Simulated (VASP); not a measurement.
# Cu36B (a cell with a defect) in VASP: notebook

The runs below take Cu36B (a cell with a defect) through single point, with r2SCAN.

Program: VASP 6.6.1. These are calculated values, not measurements. Logs are shortened: lines on timing, memory, paths and dates and some standing lists are left out, and cuts for length are marked.

## 1. The cell of the first run

The cell holds a defect, 37 atoms: a = 7.701 Å, b = 7.701 Å, c = 10.268 Å, α = 60.00°, β = 60.00°, γ = 60.00°.

## 2. Single point, r2SCAN

Contents of POSCAR:

```
Cu36B
1.0
    0.0000000000      5.4455251000      5.4455251000
    5.4455251000      0.0000000000      5.4455251000
    7.2607001300      7.2607001300      0.0000000000
Cu B
36 1
Direct
   -0.0003833300     -0.0011916300      0.0024391700
    0.0006946000     -0.0001562300      0.2497538700
    0.0013710500      0.0006407400      0.4998575800
    0.0024461600      0.0016493300      0.7471911600
    0.0044893800      0.3334799700     -0.0025981100
    0.0029779500      0.3340275700      0.2478532600
    0.0008605200      0.3339088700      0.5002415900
   -0.0033745100      0.3320958700      0.7541168500
    0.0052514200      0.6683574400     -0.0042728100
    0.0010729200      0.6665293100      0.2495927200
   -0.0010758500      0.6664578900      0.5019814000
   -0.0026332700      0.6669564600      0.7524733300
    0.3342908100      0.0040125800     -0.0028861000
    0.3349309000      0.0023708400      0.2475797200
    0.3346445100      0.0003088400      0.5000515600
    0.3329644900     -0.0039508800      0.7539139300
    0.3348128300      0.3343495100     -0.0009708800
    0.3331447400      0.3325089500      0.2501198800
    0.3215178500      0.3210600400      0.5115844600
    0.3339117600      0.3334772800      0.7507495200
    0.3338516300      0.6662950700     -0.0015419500
    0.3226971800      0.6792838000      0.2398430700
    0.3219664600      0.6788244600      0.5097730600
    0.3350367800      0.6674963100      0.7512262200
    0.6691127700      0.0045680300     -0.0043847200
    0.6674391000      0.0002333800      0.2495011300
    0.6671668200     -0.0017412300      0.5018582500
    0.6677972400     -0.0034055100      0.7523697900
    0.6668642400      0.3330753400     -0.0014390200
    0.6798513400      0.3219535500      0.2399634800
    0.6791853900      0.3212865100      0.5098921900
    0.6680326400      0.3342770900      0.7512766500
    0.6679405900      0.6672384300     -0.0010841200
    0.6803566300      0.6795042300      0.2381348900
    0.6688031900      0.6680292200      0.4995830100
    0.6670457400      0.6662551400      0.7506963200
    0.5008535200      0.5003385000      0.3749411600
```

Contents of INCAR.step1:

```
SYSTEM = Cu36B
PREC     = Accurate       ! precision mode
ENCUT    = 520            ! plane-wave cutoff, eV
ISMEAR   = 1              ! smearing method
SIGMA    = 0.1            ! smearing width, eV
LREAL    = Auto         
LASPH    = .TRUE.         ! aspherical terms in the spheres
NELM     = 80             ! most SCF steps
NBANDS   = 224            ! bands
GGA      = PE             ! functional
ALGO     = Normal         ! electronic algorithm
EDIFF    = 1E-4           ! SCF threshold, eV
LWAVE    = .TRUE.         ! write WAVECAR
LCHARG   = .FALSE.        ! write CHGCAR
LUSENCCL = .FALSE.
```

Contents of INCAR.step2:

```
SYSTEM = Cu36B
PREC     = Accurate       ! precision mode
ENCUT    = 520            ! plane-wave cutoff, eV
EDIFF    = 1E-6           ! SCF threshold, eV
ISMEAR   = 1              ! smearing method
SIGMA    = 0.1            ! smearing width, eV
LREAL    = Auto         
LASPH    = .TRUE.         ! aspherical terms in the spheres
NELM     = 80             ! most SCF steps
ALGO     = Normal         ! electronic algorithm
ISIF     = 2              ! what is computed and relaxed
LWAVE    = .FALSE.        ! write WAVECAR
LCHARG   = .FALSE.        ! write CHGCAR
METAGGA  = R2SCAN         ! meta-GGA
LMIXTAU  = .TRUE.       
NBANDS   = 224            ! bands
ISTART   = 1            
LUSENCCL = .FALSE.
```

Contents of KPOINTS:

```
regular mesh
0
G
  3 3 2
  0 0 0
```

Potentials or basis: VASP PAW PBE potentials, release 64 (Cu, B).

Started as:

```console
$ cat potpaw_PBE.64/Cu/POTCAR potpaw_PBE.64/B/POTCAR > POTCAR
$ cp INCAR.step1 INCAR
$ mpirun -np 1 vasp_std > vasp.out
$ cp INCAR.step2 INCAR
$ mpirun -np 1 vasp_std > vasp.out
```

OUTCAR:

```text
SYSTEM = Cu36B
   PREC = Accurate
   ENCUT = 520
   EDIFF = 1E-6
   ISMEAR = 1
   LREAL = Auto
   LASPH = .TRUE.
   NELM = 80
   ISIF = 2
   METAGGA = R2SCAN
   ISTART = 1

 ion  position               nearest neighbor table
   1  1.000  0.999  0.002-  26 2.55   2 2.55  10 2.55   9 2.56   8 2.56  25 2.56  16 2.56  21 2.57
                            29 2.57  13 2.57   5 2.57   4 2.60
   2  0.001  1.000  0.250-  22 2.48  30 2.48   1 2.55  26 2.57  10 2.57  14 2.57   6 2.57   3 2.57
                            27 2.58  11 2.58   5 2.58  13 2.58
   3  0.001  0.001  0.500-  23 2.48  31 2.48   4 2.55  15 2.57   7 2.57  11 2.57  27 2.57   2 2.57
                             6 2.58  14 2.58  28 2.58  12 2.58
   4  0.002  0.002  0.747-   7 2.55   3 2.55  15 2.55   8 2.56  16 2.56  25 2.56   9 2.56  24 2.57
                            32 2.57  12 2.57  28 2.57   1 2.60
   5  0.004  0.333  0.997-  30 2.50   8 2.53  20 2.53  13 2.54  12 2.54  17 2.56   6 2.57   1 2.57
                             9 2.57   2 2.58  33 2.58  29 2.60
   6  0.003  0.334  0.248-  18 2.55  17 2.56  14 2.56  10 2.56   5 2.57   2 2.57  34 2.58   3 2.58
                            30 2.58   9 2.58   7 2.58  31 2.60
   7  0.001  0.334  0.500-  31 2.48  19 2.48   4 2.55  11 2.56  18 2.56  35 2.57   3 2.57  10 2.57
                            15 2.57  32 2.57   6 2.58   8 2.58
   8  0.997  0.332  0.754-  19 2.50  29 2.52   5 2.53  32 2.54  36 2.56   1 2.56   4 2.56  12 2.57
                            11 2.58   7 2.58  20 2.59  16 2.59
   9  0.005  0.668  0.996-  34 2.50  24 2.53  12 2.53  21 2.54  17 2.56   1 2.56   4 2.56   5 2.57
[... 40 lines left out ...]
                            26 2.57  18 2.58  33 2.58   5 2.60
  30  0.680  0.322  0.240-  37 1.95   2 2.48  26 2.48  29 2.49   5 2.50  33 2.57   6 2.58  18 2.58
                            27 2.59  34 2.75  22 2.75  31 2.77  19 2.77
  31  0.679  0.321  0.510-  37 1.95   3 2.48   7 2.48  32 2.49  28 2.50  20 2.57  27 2.58  35 2.58
                             6 2.60  19 2.75  23 2.75  30 2.77  34 2.77
  32  0.668  0.334  0.751-  31 2.49  25 2.52  29 2.53   8 2.54  36 2.55  17 2.56  24 2.57   4 2.57
                             7 2.57  35 2.58  20 2.58  28 2.60
  33  0.668  0.667  0.999-  12 2.53  28 2.53  34 2.55  36 2.56  22 2.57  30 2.57  21 2.58  29 2.58
                             5 2.58  13 2.58  25 2.59   9 2.59
  34  0.680  0.680  0.238-  37 1.95  26 2.48  10 2.48   9 2.50  25 2.50  33 2.55   6 2.58  14 2.58
                            35 2.60  30 2.75  22 2.75  31 2.77  23 2.77
  35  0.669  0.668  0.500-  27 2.55  11 2.55  10 2.56  26 2.56  36 2.56   7 2.57  15 2.57  24 2.58
                            32 2.58  23 2.58  31 2.58  34 2.60
  36  0.667  0.666  0.751-  24 2.55  32 2.55  11 2.55  21 2.56  28 2.56  29 2.56  12 2.56   8 2.56
                            27 2.56  33 2.56  16 2.56  35 2.56
  37  0.501  0.500  0.375-  23 1.95  31 1.95  22 1.95  30 1.95  19 1.95  34 1.95

  LATTYP: Found a base centered monoclinic cell.
 ALAT       =    13.3387578765
 B/A-ratio  =     0.5773502692
 C/A-ratio  =     0.7698003586
 COS(beta)  =    -0.5773502692

  Lattice vectors:

 A1 = (   0.0000000000,  -5.4455251000,  -5.4455251000)
 A2 = (  -5.4455251000,   0.0000000000,  -5.4455251000)
 A3 = (   7.2607001300,   7.2607001300,   0.0000000000)

Analysis of symmetry for initial positions (statically):
=====================================================================
 Subroutine PRICEL returns:
 Original cell was already a primitive cell.

 Routine SETGRP: Setting up the symmetry group for a
 base centered monoclinic supercell.

 Subroutine GETGRP returns: Found  1 space group operations
 (whereof  1 operations were pure point group operations)
 out of a pool of  4 trial point group operations.

The static configuration has the point symmetry C_1 .

Analysis of symmetry for dynamics (positions and initial velocities):
=====================================================================
 Subroutine PRICEL returns:
 Original cell was already a primitive cell.

 Routine SETGRP: Setting up the symmetry group for a
 base centered monoclinic supercell.

 Subroutine GETGRP returns: Found  1 space group operations
 (whereof  1 operations were pure point group operations)
 out of a pool of  4 trial point group operations.

The dynamic configuration has the point symmetry C_1 .

 Subroutine INISYM returns: Found  1 space group operations
 (whereof  1 operations are pure point group operations),
 and found     1 'primitive' translations

[... 113 lines left out ...]

 Subroutine IBZKPT returns following result:
 ===========================================

 Found     10 irreducible k-points:

 Following reciprocal coordinates:
            Coordinates               Weight
  0.000000  0.000000  0.000000      1.000000
  0.333333  0.000000  0.000000      2.000000
  0.000000 -0.333333  0.000000      2.000000
  0.333333  0.333333  0.000000      2.000000
 -0.333333  0.333333  0.000000      2.000000
  0.000000  0.000000  0.500000      1.000000
  0.333333  0.000000  0.500000      2.000000
  0.000000 -0.333333  0.500000      2.000000
  0.333333  0.333333  0.500000      2.000000
 -0.333333  0.333333  0.500000      2.000000
   k-points           NKPTS =     10   k-points in BZ     NKDIM =     10   number of bands    NBANDS=    224
   number of dos      NEDOS =    301   number of ions     NIONS =     37
   total plane-waves  NPLWV = 288000
   dimension x,y,z NGX =    60 NGY =   60 NGZ =   80
   dimension x,y,z NGXF=   120 NGYF=  120 NGZF=  160
   ions per type =              36   1
   NGX,Y,Z   is equivalent  to a cutoff of  12.95, 12.95, 12.95 a.u.
   NGXF,Y,Z  is equivalent  to a cutoff of  25.90, 25.90, 25.90 a.u.
 SYSTEM =  Cu36B
   PREC   = accura    normal or accurate (medium, high low for compatibility)
   ISTART =      1    job   : 0-new  1-cont  2-samecut
   ICHARG =      0    charge: 1-file 2-atom 10-const
   ISPIN  =      1    spin polarized calculation?
   LNONCOLLINEAR =      F non collinear calculations
   LSORBIT =      F    spin-orbit coupling
   LASPH  =      T    aspherical Exc in radial PAW
   ENCUT  =  520.0 eV  38.22 Ry    6.18 a.u.  14.32 14.32 19.09*2*pi/ulx,y,z
   NELM   =     80;   NELMIN=  2; NELMDL=  0     # of ELM steps
   EDIFF  = 0.1E-05   stopping-criterion for ELM
   LREAL  =      T    real-space projection
   EDIFFG = 0.1E-04   stopping-criterion for IOM
   NSW    =      0    number of steps for IOM
   IBRION =     -1    ionic relax: 0-MD 1-quasi-New 2-CG
   NFREE  =      0    steps in history (QN), initial steepest desc. (CG)
   ISIF   =      2    stress and relaxation
   ISYM   =      2    0-nonsym 1-usesym 2-fastsym
   POTIM  = 0.5000    time-step for ionic-motion
   TEBEG  =    0.0;   TEEND  =   0.0 temperature during run
   PSTRESS=    0.0 pullay stress
   NELECT =     399.0000    total number of electrons
   NUPDOWN=      -1.0000    fix difference up-down
   EMIN   =  10.00;   EMAX   =-10.00  energy-range for DOS
   EFERMI =   0.00;   METHOD = LEGACY
   ISMEAR =     1;   SIGMA  =   0.10  broadening in eV -4-tet -1-fermi 0-gaus
   EFERMI_NEDOS =   21; number of points for ismear=-14 and -15
   IALGO  =     38    algorithm
   IMIX   =      4    mixing-type and parameters
     AMIX     =   0.40;   BMIX     =  1.00
     AMIX_MAG =   1.60;   BMIX_MAG =  1.00
  volume/ion in A,a.u.               =      11.64        78.54
  Fermi-wavevector in a.u.,A,eV,Ry     =   1.596013  3.016027 34.657547  2.547258
  Thomas-Fermi vector in A             =   2.693842
   LORBIT       =      0    0 simple, 1 ext, 2 COOP (PROOUT), +10 PAW based schemes
   METAGGA = R2SCAN    functional components
   LHFCALC =     F    Hartree Fock is set to
   AEXX    =    0.0000 exact exchange contribution
   IVDW    =     0    specifies the selected vdW correction
   LEPSILON=     F    determine dielectric tensor
   LRPA    =     F    only Hartree local field effects (RPA)
 non-spin polarized calculation
 Methfessel and Paxton  Order N= 1 SIGMA  =   0.10
  energy-cutoff  :      520.00
  volume of cell :      430.61
 maximum number of plane-waves:     11618
 NGX is ok and might be reduce to    60

 number of electron     398.9999978 magnetization

 Free energy of the ion-electron system (eV)
  ---------------------------------------------------
  ext. energy  EPLUGINS =         0.00000000
  ---------------------------------------------------
  free energy    TOTEN  =      -395.56354576 eV

  energy without entropy =     -395.56514887  energy(sigma->0) =     -395.56408013

 E-fermi :   7.4964     XC(G=0): -13.7520

 val. band max:        7.4466227827   @ k =  -0.3333   0.3333   0.5000
 cond. band min:       7.5138504249   @ k =   0.0000  -0.3333   0.5000
 fundamental gap:      0.0672276422
 Fermi energy:         7.4963511311

 k-point     1 :       0.0000    0.0000    0.0000
  band No.  band energies     occupation
      1      -3.2236      2.00000
      2      -1.4664      2.00000
      3      -0.2520      2.00000
      4       0.2798      2.00000
      5       0.5743      2.00000
      6       0.6338      2.00000
[... 2129 lines left out ...]
    210       9.2432     -0.00000
    211       9.2685     -0.00000
 [bands above 211 left out]

------------------------ aborting loop because EDIFF is reached ----------------------------------------

  FORCE on cell =-STRESS in cart. coord.  units (eV):
  Direction    XX          YY          ZZ          XY          YZ          ZX
  --------------------------------------------------------------------------------------
  -------------------------------------------------------------------------------------
  Total       -6.5182597     -6.5085542     -7.1014091      3.9360150     -1.7986150     -1.7924337
  in kB      -24.2523717    -24.2162606    -26.4220852     14.6446603     -6.6920747     -6.6690758
  external PRESSURE =     -24.9635725 kB  Pullay stress =       0.0000000 kB

 VOLUME and BASIS-vectors are now :
 -----------------------------------------------------------------------------
  energy-cutoff  :      520.00
  volume of cell :      430.61
      direct lattice vectors                 reciprocal lattice vectors
     0.000000000  5.445525100  5.445525100    -0.091818510  0.091818510  0.091818510
     5.445525100  0.000000000  5.445525100     0.091818510 -0.091818510  0.091818510
     7.260700130  7.260700130  0.000000000     0.068863882  0.068863882 -0.068863882

 POSITION                                       TOTAL-FORCE (eV/Angst)
 -----------------------------------------------------------------------------------
      5.45675      5.46115     10.88247         0.009717      0.010768     -0.011843
      7.25806      1.81717      5.44846        -0.012792     -0.016933     -0.005948
      3.63281      3.63678      0.01096         0.017495      0.013834      0.006911
      5.43411      5.43845      0.02230        -0.007435     -0.008296      0.014089
      9.05781      7.26628      1.84042        -0.003468     -0.003067     -0.000735
      3.61854      1.81580      1.83517        -0.011559      0.014627      0.021156
[... 29 lines left out ...]
      9.07869      9.08300      7.26052        -0.000368     -0.000574     -0.002037
      5.44694      5.44975      5.45202        -0.003366     -0.001826      0.000664
 -----------------------------------------------------------------------------------
    total drift:                                0.009909      0.015928      0.020119

  FREE ENERGIE OF THE ION-ELECTRON SYSTEM (eV)
  ---------------------------------------------------
  free  energy   TOTEN  =      -395.5635457629 eV

  energy  without entropy=     -395.5651488681  energy(sigma->0) =     -395.56408013
```

It took 17 min on 1 × NVIDIA H100 80GB with 1 thread of Intel Xeon Platinum 8481C at 2.70GHz (Sapphire Rapids), shared host; peak memory 1.9 GiB.

What came out:

```yaml
Free_energy: -395.5635 eV
Pressure: -2.5 GPa
Largest_force: 0.061 eV/Å
Band_gap_on_the_k_mesh: zero (an odd number of electrons rules out a gap without spin polarisation)
```

Forces on the atoms (eV/Å):
```
Cu   0.010  0.011 -0.012
Cu  -0.013 -0.017 -0.006
Cu   0.017  0.014  0.007
Cu  -0.007 -0.008  0.014
Cu  -0.003 -0.003 -0.001
Cu  -0.012  0.015  0.021
Cu  -0.003  0.005 -0.011
Cu  -0.001 -0.001 -0.004
Cu   0.004 -0.001  0.007
Cu   0.001 -0.008  0.012
Cu   0.012 -0.016 -0.019
Cu   0.005 -0.001  0.006
Cu   0.001  0.002 -0.005
Cu   0.019 -0.009  0.019
Cu   0.008  0.000 -0.009
Cu   0.001  0.000 -0.006
Cu  -0.002  0.002  0.005
Cu  -0.012 -0.010 -0.017
Cu  -0.005 -0.003 -0.053
Cu   0.012  0.016 -0.011
Cu   0.000 -0.008 -0.005
Cu   0.005 -0.060 -0.009
Cu   0.055 -0.006 -0.003
Cu   0.005 -0.004  0.003
Cu   0.001  0.006  0.005
Cu  -0.005  0.000  0.012
Cu  -0.015  0.016 -0.020
Cu   0.002  0.005  0.006
Cu  -0.010  0.001 -0.003
Cu  -0.058  0.003 -0.010
Cu  -0.008  0.056  0.004
Cu  -0.003  0.008  0.005
Cu  -0.014 -0.013  0.011
Cu   0.006  0.002  0.049
Cu   0.013  0.010  0.019
Cu   0.000 -0.001 -0.002
B   -0.003 -0.002  0.001
```

Levels at points of the mesh, in eV from the Fermi level:
| k point | band 196 | band 197 | band 198 | band 199 | band 200 | band 201 | band 202 | band 203 |
| --- | --- | --- | --- | --- | --- | --- | --- | --- |
| (0.00, 0.00, 0.00) | -1.28 | -0.72 | -0.55 | 0.28 | 0.34 | 0.80 | 0.82 | 1.07 |
| (0.00, 0.00, 0.50) | -1.62 | -1.23 | -1.17 | -1.15 | -1.11 | -0.31 | 0.06 | 1.26 |

Caveat: the k points lie up to 0.37 Å⁻¹ apart, too coarse for converged energies and pressures of a metal; the PAW data sets were made with another functional, which shifts forces and pressure a little.

[end of part 1 of 2]

The gap in the log of VASP goes by the Fermi energy; the results here count the filled bands.